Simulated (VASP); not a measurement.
# MoS2 (P6_3/mmc) in VASP: further runs

The runs below take MoS2 through single point, with PBE+D3(BJ).

Program: VASP 6.6.1. These are calculated values, not measurements. Logs are shortened: lines on timing, memory, paths and dates and some standing lists are left out, and cuts for length are marked.

## 1. The cell of the first run

It takes space group P6_3/mmc (No. 194, hexagonal). The conventional cell has a = 3.197 Å, b = 3.197 Å, c = 11.728 Å, α = 90.00°, β = 90.00°, γ = 120.00°. Mo (site symmetry -6m2) has 6 S at 2.39 Å and 6 Mo at 3.20 Å within 3.2 Å. Within 3.2 Å of S (site symmetry 3m) lie 3 Mo at 2.39 Å and 7 S at 3.04 to 3.20 Å.

## 2. Single point, PBE+D3(BJ) (strain +0.015 along x and y, -0.030 along z)

The input, INCAR:

```
SYSTEM = MoS2
PREC     = Accurate       ! precision mode
ENCUT    = 520            ! plane-wave cutoff, eV
EDIFF    = 1E-6           ! SCF threshold, eV
ISMEAR   = 0              ! smearing method
SIGMA    = 0.05           ! smearing width, eV
LREAL    = .False.        ! projectors in reciprocal space
LASPH    = .True.         ! aspherical terms in the spheres
NELM     = 80             ! most SCF steps
ALGO     = Normal         ! electronic algorithm
ISIF     = 2              ! what is computed and relaxed
LWAVE    = .False.        ! write WAVECAR
LCHARG   = .False.        ! write CHGCAR
GGA      = PE             ! functional
IVDW     = 12             ! dispersion correction
NBANDS   = 35             ! bands
```

The input, KPOINTS:

```
Automatic mesh
0
Gamma
  12 12 4
  0 0 0
```

The input, POSCAR:

```
MoS2
1.0
    3.1965913892      0.0000000000      0.0000000000
   -1.5982956946      2.7683293486      0.0000000000
    0.0000000000      0.0000000000     11.7280312743
Mo S
2 4
Direct
    0.3333333333      0.6666666667      0.2500000000
    0.6666666667      0.3333333333      0.7500000000
    0.3333333333      0.6666666667      0.6204905687
    0.6666666667      0.3333333333      0.1204905687
    0.3333333333      0.6666666667      0.8795094313
    0.6666666667      0.3333333333      0.3795094313
```

Potentials or basis: VASP PAW PBE potentials, release 64 (Mo_sv, S).

Started as:

```
$ cat potpaw_PBE.64/Mo_sv/POTCAR potpaw_PBE.64/S/POTCAR > POTCAR
$ mpirun -np 1 vasp_std > vasp.out
```

OUTCAR:

```text
SYSTEM = MoS2
   PREC = Accurate
   ENCUT = 520
   EDIFF = 1E-6
   ISMEAR = 0
   LREAL = .False.
   LASPH = .True.
   NELM = 80
   ISIF = 2
   GGA = PE
   IVDW = 12
 IVDW          = 12

 ion  position               nearest neighbor table
   1  0.333  0.667  0.250-   4 2.39   6 2.39   4 2.39   6 2.39   4 2.39   6 2.39
   2  0.667  0.333  0.750-   3 2.39   5 2.39   3 2.39   5 2.39   3 2.39   5 2.39
   3  0.333  0.667  0.620-   2 2.39   2 2.39   2 2.39
   4  0.667  0.333  0.120-   1 2.39   1 2.39   1 2.39
   5  0.333  0.667  0.880-   2 2.39   2 2.39   2 2.39
   6  0.667  0.333  0.380-   1 2.39   1 2.39   1 2.39

  LATTYP: Found a hexagonal cell.
 ALAT       =     3.1965913892
 C/A-ratio  =     3.6689178711

  Lattice vectors:

 A1 = (   3.1965913892,   0.0000000000,   0.0000000000)
 A2 = (  -1.5982956946,   2.7683293486,   0.0000000000)
 A3 = (   0.0000000000,   0.0000000000,  11.7280312743)

Analysis of symmetry for initial positions (statically):
=====================================================================
 Subroutine PRICEL returns:
 Original cell was already a primitive cell.

 Routine SETGRP: Setting up the symmetry group for a
 hexagonal supercell.

 Subroutine GETGRP returns: Found 24 space group operations
 (whereof 12 operations were pure point group operations)
 out of a pool of 24 trial point group operations.

The static configuration has the point symmetry D_3d.
 The point group associated with its full space group is D_6h.

Analysis of symmetry for dynamics (positions and initial velocities):
=====================================================================
 Subroutine PRICEL returns:
 Original cell was already a primitive cell.

 Routine SETGRP: Setting up the symmetry group for a
 hexagonal supercell.

 Subroutine GETGRP returns: Found 24 space group operations
 (whereof 12 operations were pure point group operations)
 out of a pool of 24 trial point group operations.

The dynamic configuration has the point symmetry D_3d.
 The point group associated with its full space group is D_6h.

 Subroutine INISYM returns: Found 24 space group operations
 (whereof 12 operations are pure point group operations),
 and found     1 'primitive' translations

----------------------------------------------------------------------------------------

                                     Primitive cell

  volume of cell :     103.7839

  direct lattice vectors                    reciprocal lattice vectors
     3.196591389  0.000000000  0.000000000     0.312833227  0.180614348  0.000000000
    -1.598295695  2.768329349  0.000000000     0.000000000  0.361228696  0.000000000
     0.000000000  0.000000000 11.728031274     0.000000000  0.000000000  0.085265803

  length of vectors
     3.196591389  3.196591389 11.728031274     0.361228696  0.361228696  0.085265803

  position of ions in fractional coordinates (direct lattice)
     0.333333333  0.666666667  0.250000000
     0.666666667  0.333333333  0.750000000
     0.333333333  0.666666667  0.620490569
     0.666666667  0.333333333  0.120490569
     0.333333333  0.666666667  0.879509431
     0.666666667  0.333333333  0.379509431

  ion indices of the primitive-cell ions
   primitive index   ion index
                 1           1
                 2           2
                 3           3
                 4           4
                 5           5
                 6           6

----------------------------------------------------------------------------------------

 KPOINTS: Automatic mesh

Automatic generation of k-mesh.
 Grid dimensions read from file:
 generate k-points for:   12   12    4

 Generating k-lattice:

  Cartesian coordinates                     Fractional coordinates (reciprocal lattice)
     0.026069436  0.015051196  0.000000000     0.083333333  0.000000000  0.000000000
     0.000000000  0.030102391  0.000000000     0.000000000  0.083333333  0.000000000
     0.000000000  0.000000000  0.021316451     0.000000000  0.000000000  0.250000000

  Length of vectors
     0.030102391  0.030102391  0.021316451

  Shift w.r.t. Gamma in fractional coordinates (k-lattice)
     0.000000000  0.000000000  0.000000000

 Subroutine IBZKPT returns following result:
 ===========================================

 Found     57 irreducible k-points:

 Following reciprocal coordinates:
            Coordinates               Weight
  0.000000  0.000000  0.000000      1.000000
  0.083333  0.000000  0.000000      6.000000
  0.166667  0.000000  0.000000      6.000000
  0.250000  0.000000  0.000000      6.000000
  0.333333  0.000000  0.000000      6.000000
  0.416667  0.000000  0.000000      6.000000
[... 16 lines left out ...]
  0.250000  0.000000  0.250000     12.000000
  0.333333  0.000000  0.250000     12.000000
 [... further k-points ...]
   k-points           NKPTS =     57   k-points in BZ     NKDIM =     57   number of bands    NBANDS=     35
   number of dos      NEDOS =    301   number of ions     NIONS =      6
   total plane-waves  NPLWV =  51840
   dimension x,y,z NGX =    24 NGY =   24 NGZ =   90
   dimension x,y,z NGXF=    48 NGYF=   48 NGZF=  180
   ions per type =               2   4
   NGX,Y,Z   is equivalent  to a cutoff of  12.48, 12.48, 12.76 a.u.
   NGXF,Y,Z  is equivalent  to a cutoff of  24.96, 24.96, 25.52 a.u.
 SYSTEM =  MoS2
   PREC   = accura    normal or accurate (medium, high low for compatibility)
   ISTART =      0    job   : 0-new  1-cont  2-samecut
   ICHARG =      2    charge: 1-file 2-atom 10-const
   ISPIN  =      1    spin polarized calculation?
   LNONCOLLINEAR =      F non collinear calculations
   LSORBIT =      F    spin-orbit coupling
   LASPH  =      T    aspherical Exc in radial PAW
   ENCUT  =  520.0 eV  38.22 Ry    6.18 a.u.   5.94  5.94 21.81*2*pi/ulx,y,z
   NELM   =     80;   NELMIN=  2; NELMDL= -5     # of ELM steps
   EDIFF  = 0.1E-05   stopping-criterion for ELM
   LREAL  =      F    real-space projection
   EDIFFG = 0.1E-04   stopping-criterion for IOM
   NSW    =      0    number of steps for IOM
   IBRION =     -1    ionic relax: 0-MD 1-quasi-New 2-CG
   NFREE  =      0    steps in history (QN), initial steepest desc. (CG)
   ISIF   =      2    stress and relaxation
   ISYM   =      2    0-nonsym 1-usesym 2-fastsym
   POTIM  = 0.5000    time-step for ionic-motion
   TEBEG  =    0.0;   TEEND  =   0.0 temperature during run
   PSTRESS=    0.0 pullay stress
   NELECT =      52.0000    total number of electrons
   NUPDOWN=      -1.0000    fix difference up-down
   EMIN   =  10.00;   EMAX   =-10.00  energy-range for DOS
   EFERMI =   0.00;   METHOD = LEGACY
   ISMEAR =     0;   SIGMA  =   0.05  broadening in eV -4-tet -1-fermi 0-gaus
   EFERMI_NEDOS =   21; number of points for ismear=-14 and -15
   IALGO  =     38    algorithm
   IMIX   =      4    mixing-type and parameters
     AMIX     =   0.40;   BMIX     =  1.00
     AMIX_MAG =   1.60;   BMIX_MAG =  1.00
  volume/ion in A,a.u.               =      17.30       116.73
  Fermi-wavevector in a.u.,A,eV,Ry     =   1.300267  2.457149 23.003300  1.690695
  Thomas-Fermi vector in A             =   2.431477
   LORBIT       =      0    0 simple, 1 ext, 2 COOP (PROOUT), +10 PAW based schemes
   GGA     = PE    functional components
   LHFCALC =     F    Hartree Fock is set to
   AEXX    =    0.0000 exact exchange contribution
   IVDW    =    12    specifies the selected vdW correction
   LEPSILON=     F    determine dielectric tensor
   LRPA    =     F    only Hartree local field effects (RPA)
 non-spin polarized calculation
 Gauss-broadening in eV      SIGMA  =   0.05
  energy-cutoff  :      520.00
  volume of cell :      103.78
 maximum number of plane-waves:      2856
 NGX is ok and might be reduce to    24

 number of electron      51.9999998 magnetization

 Free energy of the ion-electron system (eV)
  ---------------------------------------------------
  ext. energy  EPLUGINS =         0.00000000
  ---------------------------------------------------
  free energy    TOTEN  =       -43.46014695 eV

  energy without entropy =      -43.46014695  energy(sigma->0) =      -43.46014695

 E-fermi :   8.4900     XC(G=0): -11.0217

 val. band max:        8.2512539866   @ k =   0.0000   0.0000   0.0000
 cond. band min:       8.7521115115   @ k =   0.3333   0.3333   0.0000
 fundamental gap:      0.5008575250
 Fermi energy:         8.4900400293

 k-point     1 :       0.0000    0.0000    0.0000
  band No.  band energies     occupation
      1     -53.5958      2.00000
      2     -53.5958      2.00000
      3     -27.7360      2.00000
      4     -27.7358      2.00000
      5     -27.5618      2.00000
      6     -27.5618      2.00000
[... 27 lines left out ...]
     34      10.4669      0.00000
     35      13.3098      0.00000

 k-point     2 :       0.0833    0.0000    0.0000
  band No.  band energies     occupation
      1     -53.5934      2.00000
      2     -53.5934      2.00000
      3     -27.7310      2.00000
      4     -27.7308      2.00000
      5     -27.5870      2.00000
      6     -27.5870      2.00000
[... 27 lines left out ...]
     34      10.3618      0.00000
     35      13.8004      0.00000

 k-point     3 :       0.1667    0.0000    0.0000
  band No.  band energies     occupation
      1     -53.5868      2.00000
      2     -53.5868      2.00000
      3     -27.7174      2.00000
      4     -27.7173      2.00000
      5     -27.6552      2.00000
      6     -27.6552      2.00000
[... 27 lines left out ...]
     34      10.6962      0.00000
     35      14.8676      0.00000

 k-point     4 :       0.2500    0.0000    0.0000
  band No.  band energies     occupation
      1     -53.5778      2.00000
      2     -53.5778      2.00000
      3     -27.7472      2.00000
      4     -27.7472      2.00000
      5     -27.6989      2.00000
      6     -27.6987      2.00000
[... 27 lines left out ...]
     34      11.2325      0.00000
     35      15.4234      0.00000

 k-point     5 :       0.3333    0.0000    0.0000
  band No.  band energies     occupation
      1     -53.5688      2.00000
      2     -53.5687      2.00000
      3     -27.8379      2.00000
      4     -27.8379      2.00000
      5     -27.6802      2.00000
      6     -27.6801      2.00000
[... 638 lines left out ...]
 k-point    22 :       0.1667    0.0000    0.2500
  band No.  band energies     occupation
      1     -53.5868      2.00000
      2     -53.5868      2.00000
      3     -27.7174      2.00000
      4     -27.7173      2.00000
      5     -27.6552      2.00000
      6     -27.6552      2.00000
[... 27 lines left out ...]
     34      10.6791      0.00000
     35      14.8855      0.00000

 k-point    23 :       0.2500    0.0000    0.2500
  band No.  band energies     occupation
      1     -53.5778      2.00000
      2     -53.5778      2.00000
      3     -27.7472      2.00000
      4     -27.7472      2.00000
      5     -27.6988      2.00000
      6     -27.6987      2.00000
[... 27 lines left out ...]
     34      11.1924      0.00000
     35      15.3402      0.00000

 k-point    24 :       0.3333    0.0000    0.2500
  band No.  band energies     occupation
      1     -53.5688      2.00000
      2     -53.5687      2.00000
      3     -27.8379      2.00000
      4     -27.8379      2.00000
      5     -27.6802      2.00000
      6     -27.6801      2.00000
[... 27 lines left out ...]
     34      11.5903      0.00000
     35      14.5017      0.00000

 [... further k-points ...]

------------------------ aborting loop because EDIFF is reached ----------------------------------------

 Edisp (eV)   -2.62743

 E8    (eV) :    -1.0594

  FORCE on cell =-STRESS in cart. coord.  units (eV):
  Direction    XX          YY          ZZ          XY          YZ          ZX
  --------------------------------------------------------------------------------------
  -------------------------------------------------------------------------------------
  Total      -1.46467    -1.46467     4.03260    -0.00000    -0.00000     0.00000
  in kB     -22.61102   -22.61102    62.25385    -0.00000    -0.00000     0.00000
  external pressure =        5.68 kB  Pullay stress =        0.00 kB

 VOLUME and BASIS-vectors are now :
 -----------------------------------------------------------------------------
  energy-cutoff  :      520.00
  volume of cell :      103.78
      direct lattice vectors                 reciprocal lattice vectors
     3.196591389  0.000000000  0.000000000     0.312833227  0.180614348  0.000000000
    -1.598295695  2.768329349  0.000000000     0.000000000  0.361228696  0.000000000
     0.000000000  0.000000000 11.728031274     0.000000000  0.000000000  0.085265803

 POSITION                                       TOTAL-FORCE (eV/Angst)
 -----------------------------------------------------------------------------------
     -0.00000      1.84555      2.93201        -0.000000      0.000000      0.000000
      1.59830      0.92278      8.79602         0.000000      0.000000      0.000000
     -0.00000      1.84555      7.27713         0.000000     -0.000000     -0.538348
      1.59830      0.92278      1.41312        -0.000000      0.000000     -0.538348
     -0.00000      1.84555     10.31491        -0.000000     -0.000000      0.538348
      1.59830      0.92278      4.45090         0.000000     -0.000000      0.538348
 -----------------------------------------------------------------------------------
    total drift:                               -0.000000      0.000000     -0.000000

  FREE ENERGIE OF THE ION-ELECTRON SYSTEM (eV)
  ---------------------------------------------------
  free  energy   TOTEN  =       -46.0875737862 eV

  energy  without entropy=      -46.0875737862  energy(sigma->0) =      -46.08757379
```

Run time: 3.7 min. Hardware: 1 thread of Intel Xeon Platinum 8259CL at 2.50GHz (Skylake/Cascade Lake), shared host; peak memory 0.32 GiB.

Results:

- Free energy: -46.0876 eV
- Pressure: 0.6 GPa
- Largest force: 0.538 eV/Å
- Band gap on the k mesh: 0.50 eV (least direct gap 1.48 eV)
- Dispersion energy per atom: -0.438 eV

Forces on the atoms (eV/Å):
```
Mo   0.000  0.000  0.000
Mo   0.000  0.000  0.000
S    0.000  0.000 -0.538
S    0.000  0.000 -0.538
S    0.000  0.000  0.538
S    0.000  0.000  0.538
```

Stress tensor (GPa, compression positive):
```
-2.26  0.00  0.00
 0.00 -2.26  0.00
 0.00  0.00  6.23
```

Levels at points of the mesh, in eV from the valence-band top:
```tsv
k point	band 24	band 25	band 26	band 27	band 28	band 29
(0.00, 0.00, 0.00)	-1.25	-0.98	0.00	1.71	1.71	1.74
(0.50, 0.00, 0.00)	-2.02	-1.80	-1.53	1.12	1.20	1.60
(0.00, 0.00, 0.50)	-2.67	-0.22	-0.22	1.71	1.71	1.71
(0.50, 0.00, 0.50)	-2.17	-1.64	-1.64	1.16	1.16	1.73
```

Caveat: the cell differs from its parent crystal (strain +0.015 along x and y, -0.030 along z); the stress differs along the axes, from -2 to 6 GPa. A k mesh can miss the band edges.

[end of part 1 of 2]
